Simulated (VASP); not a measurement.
BAs: single point with PBE+D4

BAs:

```
B As
1.0
     0.00000    2.39187    2.39187
     2.39187    0.00000    2.39187
     2.39187    2.39187    0.00000
B As
1 1
Direct
  0.00000 0.00000 0.00000
  0.25000 0.25000 0.25000
```

| Quantity | Value |
| --- | --- |
| Program | VASP 6.6.1 |
| Task | single point |
| Functional | PBE |
| Dispersion | D4 |
| Potentials or basis | VASP PAW PBE potentials, release 64 (B, As) |
| Cutoff | 500 eV |
| k mesh | 6 × 6 × 6 |
| Occupations | gaussian, width 0.01 eV |
| Spin | no spin polarisation |

```yaml
Pressure: -1.5 GPa
Band_gap_on_the_k_mesh: 1.28 eV (least direct gap 3.27 eV)
Dispersion_energy_per_atom: -0.374 eV
```

Levels at points of the mesh, in eV from the valence-band top:
```csv
k point,band 1,band 2,band 3,band 4,band 5,band 6,band 7,band 8
"(0.00, 0.00, 0.00)",-15.36,0.00,0.00,0.00,3.27,3.27,3.27,4.63
"(0.50, 0.00, 0.00)",-12.51,-8.76,-1.82,-1.82,2.67,4.77,4.77,8.86
"(0.50, 0.50, 0.00)",-11.20,-8.51,-4.06,-4.06,1.43,1.44,11.33,11.33
```

It took 6.9 s on 1 thread of Intel Xeon 8481C (shared host), peak memory 0.15 GiB.

A k mesh can miss the band edges.
